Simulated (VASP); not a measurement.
# Pb2Cl3 (R-3c) in VASP: single point with PBE

Aim: the single point of Pb2Cl3 with PBE.

All numbers are computed with VASP 6.6.1; they aren't measurements. Logs are shortened: lines on timing, memory, paths and dates and some standing lists are left out, and cuts for length are marked.

### Step 1. The cell of the first run

The structure is trigonal, space group R-3c (No. 167). The conventional cell has a = 8.535 Å, b = 8.535 Å, c = 13.642 Å, α = 90.00°, β = 90.00°, γ = 120.00°. Pb (site symmetry 3) has 6 Cl at 2.95 to 3.23 Å and 2 Pb at 3.38 to 3.44 Å within 3.9 Å. Cl (site symmetry 2) has 4 Pb at 2.95 to 3.23 Å and 6 Cl at 3.57 to 3.68 Å within 3.9 Å.

### Step 2. Single point, PBE

INCAR

```
ALGO = Normal
EDIFF = 1E-6
ENCUT = 520
GGA = PE
ISIF = 2
ISMEAR = 0
LASPH = True
LCHARG = False
LREAL = False
LWAVE = False
NBANDS = 60
NELM = 80
PREC = Accurate
SIGMA = 0.1
```

KPOINTS

```
k-points
0
Gamma
  6 6 6
```

POSCAR

```
Pb2Cl3
1.0
    4.2674228181      2.4637977127      4.5473136618
   -4.2674228181      2.4637977127      4.5473136618
    0.0000000000     -4.9275954255      4.5473136618
Pb Cl
4 6
Direct
    0.8740527891      0.8740527891      0.8740527891
    0.6259472109      0.6259472109      0.6259472109
    0.1259472109      0.1259472109      0.1259472109
    0.3740527891      0.3740527891      0.3740527891
    0.0718839999      0.4281160001      0.7500000000
    0.7500000000      0.0718839999      0.4281160001
    0.4281160001      0.7500000000      0.0718839999
    0.9281160001      0.5718839999      0.2500000000
    0.2500000000      0.9281160001      0.5718839999
    0.5718839999      0.2500000000      0.9281160001
```

Potentials or basis: VASP PAW PBE potentials, release 64 (Pb_d, Cl).

Launch:

```console
cat potpaw_PBE.64/Pb_d/POTCAR potpaw_PBE.64/Cl/POTCAR > POTCAR
mpirun -np 1 vasp_std > vasp.out
```

OUTCAR:

```text
EDIFF = 1E-6
   ENCUT = 520
   GGA = PE
   ISIF = 2
   ISMEAR = 0
   LASPH = True
   LREAL = False
   NELM = 80
   PREC = Accurate

 ion  position               nearest neighbor table
   1  0.874  0.874  0.874-   9 2.95   8 2.95  10 2.95   7 3.23   6 3.23   5 3.23   2 3.38   3 3.44

   2  0.626  0.626  0.626-  10 2.95   8 2.95   9 2.95   6 3.23   7 3.23   5 3.23   1 3.38   4 3.44

   3  0.126  0.126  0.126-   6 2.95   5 2.95   7 2.95  10 3.23   9 3.23   8 3.23   4 3.38   1 3.44

   4  0.374  0.374  0.374-   7 2.95   5 2.95   6 2.95   9 3.23  10 3.23   8 3.23   3 3.38   2 3.44

   5  0.072  0.428  0.750-   3 2.95   4 2.95   1 3.23   2 3.23
   6  0.750  0.072  0.428-   3 2.95   4 2.95   2 3.23   1 3.23
   7  0.428  0.750  0.072-   4 2.95   3 2.95   1 3.23   2 3.23
   8  0.928  0.572  0.250-   1 2.95   2 2.95   3 3.23   4 3.23
   9  0.250  0.928  0.572-   1 2.95   2 2.95   4 3.23   3 3.23
  10  0.572  0.250  0.928-   2 2.95   1 2.95   3 3.23   4 3.23

  LATTYP: Found a trigonal (rhomboedric) cell.
 ALAT       =     6.7051665316
 COS(alpha) =     0.1898933287

  Lattice vectors:

 A1 = (   4.2674228181,   2.4637977127,   4.5473136618)
 A2 = (  -4.2674228181,   2.4637977127,   4.5473136618)
 A3 = (   0.0000000000,  -4.9275954255,   4.5473136618)

Analysis of symmetry for initial positions (statically):
=====================================================================
 Subroutine PRICEL returns:
 Original cell was already a primitive cell.

 Routine SETGRP: Setting up the symmetry group for a
 trigonal (rhombohedral) supercell.

 Subroutine GETGRP returns: Found 12 space group operations
 (whereof  6 operations were pure point group operations)
 out of a pool of 12 trial point group operations.

The static configuration has the point symmetry S_6 .
 The point group associated with its full space group is D_3d.

Analysis of symmetry for dynamics (positions and initial velocities):
=====================================================================
 Subroutine PRICEL returns:
 Original cell was already a primitive cell.

 Routine SETGRP: Setting up the symmetry group for a
 trigonal (rhombohedral) supercell.

 Subroutine GETGRP returns: Found 12 space group operations
 (whereof  6 operations were pure point group operations)
 out of a pool of 12 trial point group operations.

The dynamic configuration has the point symmetry S_6 .
 The point group associated with its full space group is D_3d.

 Subroutine INISYM returns: Found 12 space group operations
 (whereof  6 operations are pure point group operations),
 and found     1 'primitive' translations

----------------------------------------------------------------------------------------

                                     Primitive cell

  volume of cell :     286.8646

  direct lattice vectors                    reciprocal lattice vectors
     4.267422818  2.463797713  4.547313662     0.117166735  0.067646246  0.073303352
    -4.267422818  2.463797713  4.547313662    -0.117166735  0.067646246  0.073303352
     0.000000000 -4.927595425  4.547313662     0.000000000 -0.135292492  0.073303352

  length of vectors
     6.705166532  6.705166532  6.705166532     0.153874754  0.153874754  0.153874754

  position of ions in fractional coordinates (direct lattice)
     0.874052789  0.874052789  0.874052789
     0.625947211  0.625947211  0.625947211
     0.125947211  0.125947211  0.125947211
     0.374052789  0.374052789  0.374052789
     0.071884000  0.428116000  0.750000000
     0.750000000  0.071884000  0.428116000
     0.428116000  0.750000000  0.071884000
     0.928116000  0.571884000  0.250000000
     0.250000000  0.928116000  0.571884000
     0.571884000  0.250000000  0.928116000

  ion indices of the primitive-cell ions
   primitive index   ion index
                 1           1
                 2           2
                 3           3
                 4           4
                 5           5
                 6           6
                 7           7
                 8           8
                 9           9
                10          10

----------------------------------------------------------------------------------------

 KPOINTS: k-points

Automatic generation of k-mesh.
 Grid dimensions read from file:
 generate k-points for:    6    6    6

 Generating k-lattice:

  Cartesian coordinates                     Fractional coordinates (reciprocal lattice)
     0.019527789  0.011274374  0.012217225     0.166666667  0.000000000  0.000000000
    -0.019527789  0.011274374  0.012217225     0.000000000  0.166666667  0.000000000
     0.000000000 -0.022548749  0.012217225     0.000000000  0.000000000  0.166666667

  Length of vectors
     0.025645792  0.025645792  0.025645792

  Shift w.r.t. Gamma in fractional coordinates (k-lattice)
     0.000000000  0.000000000  0.000000000

 Subroutine IBZKPT returns following result:
 ===========================================

 Found     32 irreducible k-points:

 Following reciprocal coordinates:
            Coordinates               Weight
  0.000000  0.000000  0.000000      1.000000
  0.166667  0.000000 -0.000000      6.000000
  0.333333  0.000000 -0.000000      6.000000
  0.500000  0.000000  0.000000      3.000000
  0.166667  0.166667 -0.000000      6.000000
  0.333333  0.166667 -0.000000     12.000000
[... 16 lines left out ...]
  0.500000  0.500000  0.166667      6.000000
 -0.333333  0.500000  0.166667     12.000000
 [... further k-points ...]
   k-points           NKPTS =     32   k-points in BZ     NKDIM =     32   number of bands    NBANDS=     60
   number of dos      NEDOS =    301   number of ions     NIONS =     10
   total plane-waves  NPLWV = 125000
   dimension x,y,z NGX =    50 NGY =   50 NGZ =   50
   dimension x,y,z NGXF=   100 NGYF=  100 NGZF=  100
   ions per type =               4   6
   NGX,Y,Z   is equivalent  to a cutoff of  12.40, 12.40, 12.40 a.u.
   NGXF,Y,Z  is equivalent  to a cutoff of  24.79, 24.79, 24.79 a.u.
 SYSTEM =  unknown system
   PREC   = accura    normal or accurate (medium, high low for compatibility)
   ISTART =      0    job   : 0-new  1-cont  2-samecut
   ICHARG =      2    charge: 1-file 2-atom 10-const
   ISPIN  =      1    spin polarized calculation?
   LNONCOLLINEAR =      F non collinear calculations
   LSORBIT =      F    spin-orbit coupling
   LASPH  =      T    aspherical Exc in radial PAW
   ENCUT  =  520.0 eV  38.22 Ry    6.18 a.u.  12.47 12.47 12.47*2*pi/ulx,y,z
   NELM   =     80;   NELMIN=  2; NELMDL= -5     # of ELM steps
   EDIFF  = 0.1E-05   stopping-criterion for ELM
   LREAL  =      F    real-space projection
   EDIFFG = 0.1E-04   stopping-criterion for IOM
   NSW    =      0    number of steps for IOM
   IBRION =     -1    ionic relax: 0-MD 1-quasi-New 2-CG
   NFREE  =      0    steps in history (QN), initial steepest desc. (CG)
   ISIF   =      2    stress and relaxation
   ISYM   =      2    0-nonsym 1-usesym 2-fastsym
   POTIM  = 0.5000    time-step for ionic-motion
   TEBEG  =    0.0;   TEEND  =   0.0 temperature during run
   PSTRESS=    0.0 pullay stress
   NELECT =      98.0000    total number of electrons
   NUPDOWN=      -1.0000    fix difference up-down
   EMIN   =  10.00;   EMAX   =-10.00  energy-range for DOS
   EFERMI =   0.00;   METHOD = LEGACY
   ISMEAR =     0;   SIGMA  =   0.10  broadening in eV -4-tet -1-fermi 0-gaus
   EFERMI_NEDOS =   21; number of points for ismear=-14 and -15
   IALGO  =     38    algorithm
   IMIX   =      4    mixing-type and parameters
     AMIX     =   0.40;   BMIX     =  1.00
     AMIX_MAG =   1.60;   BMIX_MAG =  1.00
  volume/ion in A,a.u.               =      28.69       193.59
  Fermi-wavevector in a.u.,A,eV,Ry     =   1.144435  2.162669 17.819986  1.309732
  Thomas-Fermi vector in A             =   2.281127
   LORBIT       =      0    0 simple, 1 ext, 2 COOP (PROOUT), +10 PAW based schemes
   GGA     = PE    functional components
   LHFCALC =     F    Hartree Fock is set to
   AEXX    =    0.0000 exact exchange contribution
   IVDW    =     0    specifies the selected vdW correction
   LEPSILON=     F    determine dielectric tensor
   LRPA    =     F    only Hartree local field effects (RPA)
 non-spin polarized calculation
 Gauss-broadening in eV      SIGMA  =   0.10
  energy-cutoff  :      520.00
  volume of cell :      286.86
 maximum number of plane-waves:      7744
 NGX is ok and might be reduce to    50

 number of electron      98.0000028 magnetization

 Free energy of the ion-electron system (eV)
  ---------------------------------------------------
  ext. energy  EPLUGINS =         0.00000000
  ---------------------------------------------------
  free energy    TOTEN  =       -34.32258307 eV

  energy without entropy =      -34.30983666  energy(sigma->0) =      -34.31620986

 E-fermi :   4.1427     XC(G=0):  -8.8891

 val. band max:        4.1196436046   @ k =   0.1667   0.1667  -0.0000
 cond. band min:       4.1533248019   @ k =   0.3333   0.1667  -0.0000
 fundamental gap:      0.0336811973
 Fermi energy:         4.1426732830

 k-point     1 :       0.0000    0.0000    0.0000
  band No.  band energies     occupation
      1     -13.3726      2.00000
      2     -13.3169      2.00000
      3     -13.3169      2.00000
      4     -13.2831      2.00000
      5     -13.2831      2.00000
      6     -13.2684      2.00000
[... 52 lines left out ...]
     59       8.5220      0.00000
     60       9.6887      0.00000

 k-point     2 :       0.1667    0.0000   -0.0000
  band No.  band energies     occupation
      1     -13.3664      2.00000
      2     -13.3158      2.00000
      3     -13.3138      2.00000
      4     -13.2826      2.00000
      5     -13.2815      2.00000
      6     -13.2745      2.00000
[... 1375 lines left out ...]
     59       7.5496      0.00000
     60       9.3549      0.00000

 k-point    24 :      -0.3333    0.5000    0.1667
  band No.  band energies     occupation
      1     -13.3446      2.00000
      2     -13.3172      2.00000
      3     -13.3083      2.00000
      4     -13.2881      2.00000
      5     -13.2825      2.00000
      6     -13.2766      2.00000
[... 52 lines left out ...]
     59       7.5492      0.00000
     60       8.8393      0.00000

 [... further k-points ...]

------------------------ aborting loop because EDIFF is reached ----------------------------------------

  FORCE on cell =-STRESS in cart. coord.  units (eV):
  Direction    XX          YY          ZZ          XY          YZ          ZX
  --------------------------------------------------------------------------------------
  -------------------------------------------------------------------------------------
  Total       -0.1565991     -0.1565991     -0.1291233      0.0000000      0.0000000      0.0000000
  in kB       -0.8746272     -0.8746272     -0.7211712      0.0000000      0.0000000      0.0000000
  external PRESSURE =      -0.8234752 kB  Pullay stress =       0.0000000 kB

 VOLUME and BASIS-vectors are now :
 -----------------------------------------------------------------------------
  energy-cutoff  :      520.00
  volume of cell :      286.86
      direct lattice vectors                 reciprocal lattice vectors
     4.267422818  2.463797713  4.547313662     0.117166735  0.067646246  0.073303352
    -4.267422818  2.463797713  4.547313662    -0.117166735  0.067646246  0.073303352
     0.000000000 -4.927595425  4.547313662     0.000000000 -0.135292492  0.073303352

 POSITION                                       TOTAL-FORCE (eV/Angst)
 -----------------------------------------------------------------------------------
      0.00000     -0.00000     11.92378        -0.000000      0.000000     -0.000276
      0.00000     -0.00000      8.53913        -0.000000     -0.000000      0.000276
      0.00000     -0.00000      1.71816        -0.000000     -0.000000      0.000276
      0.00000     -0.00000      5.10281        -0.000000      0.000000     -0.000276
     -1.52019     -2.46380      5.68414        -0.001282      0.000000     -0.000000
      2.89381     -0.08463      5.68414         0.000641     -0.001110     -0.000000
     -1.37362      2.54842      5.68414         0.000641      0.001110     -0.000000
      1.52019      2.46380      7.95780         0.001282      0.000000     -0.000000
     -2.89381      0.08463      7.95780        -0.000641      0.001110     -0.000000
      1.37362     -2.54842      7.95780        -0.000641     -0.001110     -0.000000
 -----------------------------------------------------------------------------------
    total drift:                                0.000000      0.000000     -0.000000

  FREE ENERGIE OF THE ION-ELECTRON SYSTEM (eV)
  ---------------------------------------------------
  free  energy   TOTEN  =       -34.3225830704 eV

  energy  without entropy=      -34.3098366588  energy(sigma->0) =      -34.31620986
```

Wall time 4.3 min (1 thread of AMD EPYC 9R45 (Zen 5), shared host); peak memory 0.55 GiB.

What came out:

```
Free energy            : -34.3226 eV
Pressure               : -0.1 GPa
Band gap on the k mesh : zero (bands 49 and 50 overlap by 0.16 eV)
```

Levels at points of the mesh, in eV from the Fermi level:
```tsv
k point	band 46	band 47	band 48	band 49	band 50	band 51	band 52	band 53
(0.00, 0.00, 0.00)	-2.45	-2.38	-2.09	-0.10	1.12	2.02	2.02	2.07
(0.50, 0.00, 0.00)	-2.53	-2.20	-2.20	0.05	0.05	1.80	1.80	2.64
(0.50, 0.50, 0.00)	-2.66	-2.60	-2.56	-0.67	1.13	1.33	2.28	2.37
(0.50, 0.50, 0.50)	-2.76	-2.64	-2.64	0.07	0.07	2.26	2.26	2.26
```

Caveat: spin-orbit coupling is left out, which moves the levels of the heavy elements.

The gap in the log of VASP goes by the Fermi energy; the results here count the filled bands.